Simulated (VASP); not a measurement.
# Hf4S9 (a cell with a defect) in VASP: relaxation of the atoms with PBE+D3(BJ)

Aim: the relaxation of the atoms of Hf4S9 (a cell with a defect) with PBE+D3(BJ).

Program: VASP 6.6.1. These are calculated values, not measurements. Logs are shortened: lines on timing, memory, paths and dates and some standing lists are left out, and cuts for length are marked.

### 1 The cell of the first run

The cell holds a defect, 13 atoms: a = 6.804 Å, b = 6.804 Å, c = 7.212 Å, α = 105.36°, β = 105.36°, γ = 116.00°.

### 2 Relaxation of the atoms, PBE+D3(BJ) (with an interstitial atom)

INCAR

```
SYSTEM = Hf4S9
ALGO = Normal
EDIFF = 1E-6
EDIFFG = -0.02
ENCUT = 520
GGA = PE
IBRION = 2
ISIF = 2
ISMEAR = 0
IVDW = 12
KPAR = 2
LASPH = .True.
LCHARG = .False.
LREAL = .False.
LWAVE = .False.
NELM = 100
NSW = 80
PREC = Accurate
SIGMA = 0.02
```

KPOINTS

```
k-points
0
Gamma
  3 3 3
  0 0 0
```

POSCAR

```
Hf4S9
1.0
    3.6058628313      0.0000000000     -5.7703876582
    3.6058628313      0.0000000000      5.7703876582
   -3.6058628313     -6.2455376290      0.0000000000
Hf S
4 9
Direct
    0.5000000000      0.5000000000      0.0000000000
    1.0000000000      0.0000000000      0.0000000000
    0.5000000000      0.5000000000      0.5000000000
    1.0000000000      0.0000000000      0.5000000000
    0.7928636758      0.5404696575      0.3333333333
    0.2928636758      0.0404696575      0.3333333333
    0.7928636758      0.5404696575      0.8333333333
    0.2928636758      0.0404696575      0.8333333333
    0.7071363242      0.9595303425      0.1666666667
    0.2071363242      0.4595303425      0.1666666667
    0.7071363242      0.9595303425      0.6666666667
    0.2071363242      0.4595303425      0.6666666667
    0.7513628408      0.2445003536     -0.0100580596
```

Potentials or basis: VASP PAW PBE potentials, release 64 (Hf_pv, S).

Started as:

```sh
$ cat potpaw_PBE.64/Hf_pv/POTCAR potpaw_PBE.64/S/POTCAR > POTCAR
$ mpirun -np 2 vasp_std > vasp.out
```

OUTCAR:

```text
SYSTEM = Hf4S9
   EDIFF = 1E-6
   EDIFFG = -0.02
   ENCUT = 520
   GGA = PE
   IBRION = 2
   ISIF = 2
   ISMEAR = 0
   IVDW = 12
   LASPH = .True.
   LREAL = .False.
   NELM = 100
   NSW = 80
   PREC = Accurate
 IVDW          = 12

 ion  position               nearest neighbor table
   1  0.500  0.500  0.000-   5 2.54  12 2.54   9 2.54   8 2.54  10 2.54   7 2.54  13 2.93   2 3.61
                             2 3.61   3 3.61   3 3.61   4 3.61   4 3.61
   2  0.000  0.000  0.000-   6 2.54  11 2.54  10 2.54   7 2.54   8 2.54   9 2.54  13 2.85   1 3.61
                             1 3.61   3 3.61   4 3.61   4 3.61   3 3.61
   3  0.500  0.500  0.500-   7 2.54  10 2.54   6 2.54  11 2.54   5 2.54  12 2.54   4 3.61   4 3.61
                             1 3.61   1 3.61   2 3.61   2 3.61
   4  0.000  0.000  0.500-   8 2.54   9 2.54   5 2.54  12 2.54  11 2.54   6 2.54   3 3.61   3 3.61
                             1 3.61   2 3.61   2 3.61   1 3.61
   5  0.793  0.540  0.333-   1 2.54   4 2.54   3 2.54  13 2.60
   6  0.293  0.040  0.333-   2 2.54   3 2.54   4 2.54
   7  0.793  0.540  0.833-  13 2.51   3 2.54   2 2.54   1 2.54
   8  0.293  0.040  0.833-  13 2.54   4 2.54   1 2.54   2 2.54
   9  0.707  0.960  0.167-   4 2.54   1 2.54   2 2.54  13 2.54
  10  0.207  0.460  0.167-  13 2.51   3 2.54   2 2.54   1 2.54
  11  0.707  0.960  0.667-  13 2.45   2 2.54   3 2.54   4 2.54
  12  0.207  0.460  0.667-   1 2.54   4 2.54   3 2.54
  13  0.751  0.245  0.990-  11 2.45   7 2.51  10 2.51   8 2.54   9 2.54   5 2.60   2 2.85   1 2.93

  LATTYP: Found a face centered orthorhombic cell.
 ALAT       =     7.2117256626
 B/A-ratio  =     1.6002793029
 C/A-ratio  =     1.7320508076

  Lattice vectors:

 A1 = (   0.0000000000,  -6.2455376290,   5.7703876582)
 A2 = (   3.6058628313,  -6.2455376290,   0.0000000000)
 A3 = (   3.6058628313,   0.0000000000,   5.7703876582)

Analysis of symmetry for initial positions (statically):
=====================================================================
 Subroutine PRICEL returns:
 Original cell was already a primitive cell.

 Routine SETGRP: Setting up the symmetry group for a
 face centered orthorhombic supercell.

 Subroutine GETGRP returns: Found  1 space group operations
 (whereof  1 operations were pure point group operations)
 out of a pool of  8 trial point group operations.

The static configuration has the point symmetry C_1 .

Analysis of symmetry for dynamics (positions and initial velocities):
=====================================================================
 Subroutine PRICEL returns:
 Original cell was already a primitive cell.

 Routine SETGRP: Setting up the symmetry group for a
 face centered orthorhombic supercell.

 Subroutine GETGRP returns: Found  1 space group operations
 (whereof  1 operations were pure point group operations)
 out of a pool of  8 trial point group operations.

The dynamic configuration has the point symmetry C_1 .

 Subroutine INISYM returns: Found  1 space group operations
 (whereof  1 operations are pure point group operations),
 and found     1 'primitive' translations

----------------------------------------------------------------------------------------

                                     Primitive cell

  volume of cell :     259.9046

  direct lattice vectors                    reciprocal lattice vectors
     3.605862831  0.000000000 -5.770387658     0.138663067 -0.080057159 -0.086649291
     3.605862831  0.000000000  5.770387658     0.138663067 -0.080057159  0.086649291
    -3.605862831 -6.245537629  0.000000000     0.000000000 -0.160114318  0.000000000

  length of vectors
     6.804382447  6.804382447  7.211725663     0.182056844  0.182056844  0.160114318

  position of ions in fractional coordinates (direct lattice)
     0.500000000  0.500000000  0.000000000
     0.000000000  0.000000000  0.000000000
     0.500000000  0.500000000  0.500000000
     0.000000000  0.000000000  0.500000000
     0.792863676  0.540469657  0.333333333
     0.292863676  0.040469657  0.333333333
     0.792863676  0.540469657  0.833333333
     0.292863676  0.040469657  0.833333333
     0.707136324  0.959530343  0.166666667
     0.207136324  0.459530343  0.166666667
     0.707136324  0.959530343  0.666666667
     0.207136324  0.459530343  0.666666667
     0.751362841  0.244500354  0.989941940

  ion indices of the primitive-cell ions
   primitive index   ion index
                 1           1
                 2           2
                 3           3
                 4           4
                 5           5
                 6           6
                 7           7
                 8           8
                 9           9
                10          10
                11          11
                12          12
                13          13

----------------------------------------------------------------------------------------

 KPOINTS: k-points

Automatic generation of k-mesh.
 Grid dimensions read from file:
 generate k-points for:    3    3    3

 Generating k-lattice:

  Cartesian coordinates                     Fractional coordinates (reciprocal lattice)
     0.046221022 -0.026685720 -0.028883097     0.333333333  0.000000000 -0.000000000
     0.046221022 -0.026685720  0.028883097     0.000000000  0.333333333 -0.000000000
     0.000000000 -0.053371439  0.000000000     0.000000000  0.000000000  0.333333333

  Length of vectors
     0.060685615  0.060685615  0.053371439

  Shift w.r.t. Gamma in fractional coordinates (k-lattice)
     0.000000000  0.000000000  0.000000000

 Subroutine IBZKPT returns following result:
 ===========================================

 Found     14 irreducible k-points:

 Following reciprocal coordinates:
            Coordinates               Weight
  0.000000  0.000000  0.000000      1.000000
  0.333333  0.000000 -0.000000      2.000000
  0.000000  0.333333 -0.333333      2.000000
 -0.000000 -0.333333  0.000000      2.000000
 -0.333333 -0.000000  0.333333      2.000000
  0.333333  0.333333 -0.000000      2.000000
  0.333333  0.333333  0.333333      2.000000
 -0.333333  0.333333  0.000000      2.000000
  0.000000  0.000000  0.333333      2.000000
  0.333333  0.000000  0.333333      2.000000
  0.000000  0.333333  0.333333      2.000000
 -0.333333  0.333333  0.333333      2.000000
 -0.333333  0.333333 -0.333333      2.000000
 -0.333333 -0.333333  0.333333      2.000000
   k-points           NKPTS =     14   k-points in BZ     NKDIM =     14   number of bands    NBANDS=     56
   number of dos      NEDOS =    301   number of ions     NIONS =     13
   total plane-waves  NPLWV = 157464
   dimension x,y,z NGX =    54 NGY =   54 NGZ =   54
   dimension x,y,z NGXF=   108 NGYF=  108 NGZF=  108
   ions per type =               4   9
   NGX,Y,Z   is equivalent  to a cutoff of  13.19, 13.19, 12.45 a.u.
   NGXF,Y,Z  is equivalent  to a cutoff of  26.39, 26.39, 24.90 a.u.
 SYSTEM =  Hf4S9
   PREC   = accura    normal or accurate (medium, high low for compatibility)
   ISTART =      0    job   : 0-new  1-cont  2-samecut
   ICHARG =      2    charge: 1-file 2-atom 10-const
   ISPIN  =      1    spin polarized calculation?
   LNONCOLLINEAR =      F non collinear calculations
   LSORBIT =      F    spin-orbit coupling
   LASPH  =      T    aspherical Exc in radial PAW
   ENCUT  =  520.0 eV  38.22 Ry    6.18 a.u.  12.65 12.65 13.41*2*pi/ulx,y,z
   NELM   =    100;   NELMIN=  2; NELMDL= -5     # of ELM steps
   EDIFF  = 0.1E-05   stopping-criterion for ELM
   LREAL  =      F    real-space projection
   EDIFFG = -.2E-01   stopping-criterion for IOM
   NSW    =     80    number of steps for IOM
   IBRION =      2    ionic relax: 0-MD 1-quasi-New 2-CG
   NFREE  =      1    steps in history (QN), initial steepest desc. (CG)
   ISIF   =      2    stress and relaxation
   ISYM   =      2    0-nonsym 1-usesym 2-fastsym
   POTIM  = 0.5000    time-step for ionic-motion
   TEBEG  =    0.0;   TEEND  =   0.0 temperature during run
   PSTRESS=    0.0 pullay stress
   NELECT =      94.0000    total number of electrons
   NUPDOWN=      -1.0000    fix difference up-down
   EMIN   =  10.00;   EMAX   =-10.00  energy-range for DOS
   EFERMI =   0.00;   METHOD = LEGACY
   ISMEAR =     0;   SIGMA  =   0.02  broadening in eV -4-tet -1-fermi 0-gaus
   EFERMI_NEDOS =   21; number of points for ismear=-14 and -15
   IALGO  =     38    algorithm
   IMIX   =      4    mixing-type and parameters
     AMIX     =   0.40;   BMIX     =  1.00
     AMIX_MAG =   1.60;   BMIX_MAG =  1.00
  volume/ion in A,a.u.               =      19.99       134.92
  Fermi-wavevector in a.u.,A,eV,Ry     =   1.166396  2.204169 18.510457  1.360480
  Thomas-Fermi vector in A             =   2.302910
   LORBIT       =      0    0 simple, 1 ext, 2 COOP (PROOUT), +10 PAW based schemes
   GGA     = PE    functional components
   LHFCALC =     F    Hartree Fock is set to
   AEXX    =    0.0000 exact exchange contribution
   IVDW    =    12    specifies the selected vdW correction
   LEPSILON=     F    determine dielectric tensor
   LRPA    =     F    only Hartree local field effects (RPA)
 conjugate gradient relaxation of ions
 non-spin polarized calculation
 Gauss-broadening in eV      SIGMA  =   0.02
  energy-cutoff  :      520.00
  volume of cell :      259.90
 maximum number of plane-waves:      7055
 NGX is ok and might be reduce to    50

--------------------------------------- Ionic step        1  -------------------------------------------

 number of electron      94.0000009 magnetization

 Free energy of the ion-electron system (eV)
  ---------------------------------------------------
  ext. energy  EPLUGINS =         0.00000000
  ---------------------------------------------------
  free energy    TOTEN  =       -91.59221140 eV

  energy without entropy =      -91.59118250  energy(sigma->0) =      -91.59169695

------------------------ aborting loop because EDIFF is reached ----------------------------------------

 Edisp (eV)   -4.75111

 E8    (eV) :    -2.0287

  FORCE on cell =-STRESS in cart. coord.  units (eV):
  Direction    XX          YY          ZZ          XY          YZ          ZX
  --------------------------------------------------------------------------------------
  -------------------------------------------------------------------------------------
  Total       2.84389     2.67325     5.75686    -0.00222     0.94613     0.01291
  in kB      17.53113    16.47921    35.48806    -0.01370     5.83240     0.07957
  external pressure =       23.17 kB  Pullay stress =        0.00 kB
[... 130 lines left out ...]
  FREE ENERGIE OF THE ION-ELECTRON SYSTEM (eV)
  ---------------------------------------------------
  free  energy   TOTEN  =       -96.5947892044 eV

  energy  without entropy=      -96.5938433553  energy(sigma->0) =      -96.59431628

[... ionic steps 4 to 29 ...]

--------------------------------------- Ionic step       30  -------------------------------------------

 number of electron      94.0000001 magnetization

------------------------ aborting loop because EDIFF is reached ----------------------------------------

 Edisp (eV)   -4.74121

 E8    (eV) :    -2.0224
[... 91 lines left out ...]
  energy  without entropy=      -97.7231606843  energy(sigma->0) =      -97.72316068

--------------------------------------- Ionic step       32  -------------------------------------------

 number of electron      94.0000001 magnetization

 Free energy of the ion-electron system (eV)
  ---------------------------------------------------
  ext. energy  EPLUGINS =         0.00000000
  ---------------------------------------------------
  free energy    TOTEN  =       -92.98212651 eV

  energy without entropy =      -92.98212651  energy(sigma->0) =      -92.98212651

 E-fermi :   5.2063     XC(G=0): -10.1780

 val. band max:        5.0643950673   @ k =   0.0000   0.0000   0.3333
 cond. band min:       5.5143957295   @ k =  -0.3333   0.3333   0.3333
 fundamental gap:      0.4500006622
 Fermi energy:         5.2062751547

 k-point     1 :       0.0000    0.0000    0.0000
  band No.  band energies     occupation
      1     -26.3097      2.00000
      2     -26.2878      2.00000
      3     -26.2872      2.00000
      4     -26.2348      2.00000
      5     -26.1217      2.00000
      6     -26.1169      2.00000
[... 859 lines left out ...]
  FREE ENERGIE OF THE ION-ELECTRON SYSTEM (eV)
  ---------------------------------------------------
  free  energy   TOTEN  =       -97.7234147632 eV

  energy  without entropy=      -97.7234147632  energy(sigma->0) =      -97.72341476

 reached required accuracy - stopping structural energy minimisation
```

Wall time 70 min (2 MPI ranks of Intel Xeon Platinum 8259CL at 2.50GHz (Skylake/Cascade Lake), shared host); peak memory 0.5 GiB.

Results:

* Free energy: -97.7234 eV
* Energy gained by relaxing: 106.2 meV/atom
* Ionic steps: 32
* Pressure after relaxing: 4.7 GPa
* Largest force after relaxing: 0.017 eV/Å
* Band gap on the k mesh: 0.45 eV
* Dispersion energy per atom: -0.365 eV

Forces on the atoms (eV/Å):
```
Hf   0.001 -0.017  0.004
Hf   0.000  0.000  0.000
Hf   0.008  0.002 -0.007
Hf  -0.008  0.000 -0.006
S    0.000  0.007  0.001
S    0.000 -0.005 -0.012
S   -0.015 -0.001  0.003
S    0.016 -0.001  0.004
S    0.003 -0.002  0.005
S   -0.004 -0.002  0.005
S   -0.001  0.006  0.013
S    0.000  0.011 -0.006
S   -0.001  0.002 -0.003
```

Stress tensor (GPa, compression positive):
```
 6.41 -0.01  0.04
-0.01  4.38  2.80
 0.04  2.80  3.32
```

The path:
```
step  energy change (eV)  largest force (eV/Å)  pressure (GPa)
   1              0.0000                1.0627            2.32
   2             -0.2041                0.5628            2.57
   3             -0.2515                0.6769            2.95
   4             -0.3035                0.5941            2.77
   5             -0.4070                0.6325            2.33
   6             -0.2925                1.6960            1.89
   7             -0.4298                0.8388            2.17
   8             -0.4563                0.8402            2.13
   9             -0.5248                0.8402            2.08
  10             -0.6202                0.8505            2.09
  11             -0.2295                4.4947            2.84
  12             -0.6253                0.8513            2.10
  13             -0.6967                0.6676            2.22
  14             -0.8130                0.7739            2.73
  15             -0.8157                0.8187            2.86
  16             -0.9126                0.9694            3.24
  17             -1.0775                1.2156            4.69
  18             -1.1789                0.8217            5.03
  19             -1.2017                0.6026            5.35
  20             -1.2491                0.4610            5.07
  21             -1.2929                0.3416            4.58
  22             -1.3141                0.3135            4.41
  23             -1.3332                0.5370            4.09
  24             -1.3502                0.3013            4.22
  25             -1.3619                0.2939            4.47
  26             -1.3728                0.1400            4.62
  27             -1.3743                0.1514            4.70
  28             -1.3785                0.1077            4.75
  29             -1.3791                0.0852            4.78
  30             -1.3798                0.0505            4.73
  31             -1.3798                0.0482            4.73
  32             -1.3801                0.0173            4.70
```

Final structure:
```cif
data_structure
_symmetry_space_group_name_H-M 'P 1'
_symmetry_Int_Tables_number 1
_cell_length_a 6.8044
_cell_length_b 6.8044
_cell_length_c 7.2117
_cell_angle_alpha 105.365
_cell_angle_beta 105.365
_cell_angle_gamma 115.998
_cell_volume 259.90
loop_
_atom_site_label
_atom_site_type_symbol
_atom_site_fract_x
_atom_site_fract_y
_atom_site_fract_z
_atom_site_occupancy
Hf1 Hf 0.53653 0.47197 0.00812 1
Hf2 Hf 0.98180 0.03716 0.01836 1
Hf3 Hf 0.49548 0.49400 0.50448 1
Hf4 Hf 0.01050 0.00917 0.50436 1
S1 S 0.81668 0.54371 0.36019 1
S2 S 0.28315 0.04666 0.32970 1
S3 S 0.81987 0.59403 0.83610 1
S4 S 0.24285 0.01668 0.83611 1
S5 S 0.68674 0.92296 0.18476 1
S6 S 0.26275 0.49892 0.18521 1
S7 S 0.65596 0.96118 0.61763 1
S8 S 0.22571 0.46169 0.68747 1
S9 S 0.73333 0.18638 0.91747 1
```

Caveat: the cell differs from its parent crystal (with an interstitial atom); spin-orbit coupling is left out, which moves the levels of the heavy elements.
